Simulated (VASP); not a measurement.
Input of a VASP 6.6.1 run:

File INCAR:

```
SYSTEM = I
PREC = Accurate
ENCUT = 600
EDIFF = 1E-7
ISMEAR = -1
SIGMA = 0.05
LREAL = .False.
LASPH = .True.
NELM = 80
ALGO = Normal
ISIF = 3
LWAVE = .False.
LCHARG = .False.
GGA = RE
IBRION = 2
NSW = 80
EDIFFG = -0.02
```

Contents of KPOINTS:

```
regular mesh
0
Gamma
  9 9 9
  0 0 0
```

The input POSCAR:

```
I
1.0
    0.0000000000      2.3656004428      3.9098401324
    2.1922454667      0.0000000000      3.9098401324
    2.1922454667      2.3656004428      0.0000000000
I
1
Direct
    0.0000000000      0.0000000000      0.0000000000
```

Potentials or basis: VASP PAW PBE potentials, release 64 (I).

Launch:

```bash
$ cat potpaw_PBE.64/I/POTCAR > POTCAR
$ mpirun -np 1 vasp_std > vasp.out
```

Q: Estimate the band gap on the k mesh.

A: Zero (an odd number of electrons rules out a gap without spin polarisation).

Q: What does it give for the relaxed volume?

A: 66.87 Å³/atom.

Q: What does it give for the relaxed cell?

A: a = 6.672 Å, b = 6.676 Å, c = 3.268 Å, α = 75.77°, β = 75.88°, γ = 28.34°.

Q: Predict the space group after relaxing (to 0.1 Å).

A: I4/mmm (No. 139).

Final structure:
```
I
1.0
     0.00000    2.30606    6.26116
     2.31551    0.00000    6.26116
     2.31551    2.30606    0.00000
I
1
Direct
  0.00000 0.00000 0.00000
```

Caveat: the volume moved by over 15 % at a fixed basis, so the end points are rough; the PAW data sets were made with another functional, which shifts forces and pressure a little; spin-orbit coupling is left out, which moves the levels of the heavy elements; an odd number of electrons without spin polarisation forces a metal; a magnetic or distorted state may lie lower.

Cost: the revPBE cell relaxation behind this took 6.2 min of wall time on one MPI rank of Intel Xeon 6975P-C (Granite Rapids). The host was shared, so the time is rough.
